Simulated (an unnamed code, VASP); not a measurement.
Two plane-wave programs on Sc2Al

```xyz
6
Lattice="5.0840 0.0000 0.0000 -2.5420 4.4028 0.0000 0.0000 0.0000 4.6934" Properties=species:S:1:pos:R:3 pbc="T T T"
Sc    0.0000    0.0000    0.0000
Sc    1.6947    0.0000    2.3467
Sc   -0.8473    1.4676    2.3467
Sc    1.6947    2.9352    2.3467
Al    2.5420    1.4676    0.0000
Al    0.0000    2.9352    0.0000
```

Alike in both runs: task single point; functional PBE; k mesh 6 × 6 × 4; occupations gaussian, width 0.1 eV; no spin polarisation.

|  | VASP | unnamed code |
| --- | --- | --- |
| version | VASP 6.6.1 | unnamed code |
| potentials or method | VASP PAW PBE potentials, release 64 (Sc_sv, Al), cutoff 520 eV | scalar-relativistic, plane waves, PAW |
| valence electrons in the cell | 50 | 50 |

The unnamed code gave:

- gap on the k mesh at the Fermi level (eV): none
- pressure (GPa): 19.0
- traceless stress, the component that is largest in VASP (GPa): -1.99
- rms of the force components (eV/Å): 0.453

Task: Which values does VASP return?

Result: gap on the k mesh at the Fermi level (eV): none; pressure (GPa): 19.1; traceless stress, the component that is largest in VASP (GPa): -1.97; rms of the force components (eV/Å): 0.453.

Atom by atom the forces differ by 0.000 eV/Å (rms over components). A gap of «none» marks a metal or a gap that the smearing closes.

How long it took:

- unnamed code: 4.1 s of wall time on 1 thread of an Intel Xeon Platinum 8488C (Sapphire Rapids), started by `dft run input.yaml --threads 1 --pin off --max-ram 2560MiB --backend cpu --events-out ev --progress --plain --runs-dir out`.

Each time is that of a single run on a host shared with other jobs, which can slow it. A time includes anything else that the run computed. The unnamed code was a development build. These times show the scale of the cost.
